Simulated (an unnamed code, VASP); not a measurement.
**MgS in VASP and in the unnamed code**

```
Mg S
1.0
     0.00000    2.79695    2.79695
     2.79695    0.00000    2.79695
     2.79695    2.79695    0.00000
Mg S
1 1
Cartesian
  0.0000 0.0000 0.0000
  1.3985 1.3985 1.3985
```

Alike in both runs: functional LDA; k mesh 8 × 8 × 8; occupations gaussian, width 0.02 eV; no spin polarisation.

The unnamed code relaxed the structure, and its values are those at the end. VASP's run is a single point on that final structure, the one shown.

```csv
,VASP,unnamed code
version,VASP 6.6.1,unnamed code
potentials or method,"VASP PAW LDA potentials, release 64 (Mg, S), cutoff 600 eV","scalar-relativistic, plane waves, PAW"
valence electrons in the cell,8,16
```

```csv
,VASP,unnamed code,unnamed code less VASP
gap on the k mesh at the Fermi level (eV),3.38,3.36,-0.012
least direct gap on the mesh (eV),3.38,3.36,-0.012
pressure (GPa),-0.3,0.0,+0.32
```

LDA's correlation is that of Perdew and Zunger in VASP and of Perdew and Wang (1992) in the unnamed code. VASP's potentials hold 8 valence electrons a cell and the unnamed code's 16, so a difference there can come from the potentials and not from the codes.

Run times:

|  | VASP | unnamed code |
| --- | --- | --- |
| wall time | not given | 2 s |
| run on | 1 core | 4 threads |
| processor | Intel Xeon 8259CL | AMD EPYC 7R43 (Zen 3) |
| launch command | `mpirun -np 1 vasp_std > vasp.out` | `dft run input.yaml --threads 4 --pin off --max-ram 10240MiB --backend cpu --events-out ev --progress --plain --runs-dir out` |

Each time is that of a single run on a host shared with other jobs, which can slow it. The unnamed code's time covers its whole relaxation, of 5 steps. The unnamed code was a development build.
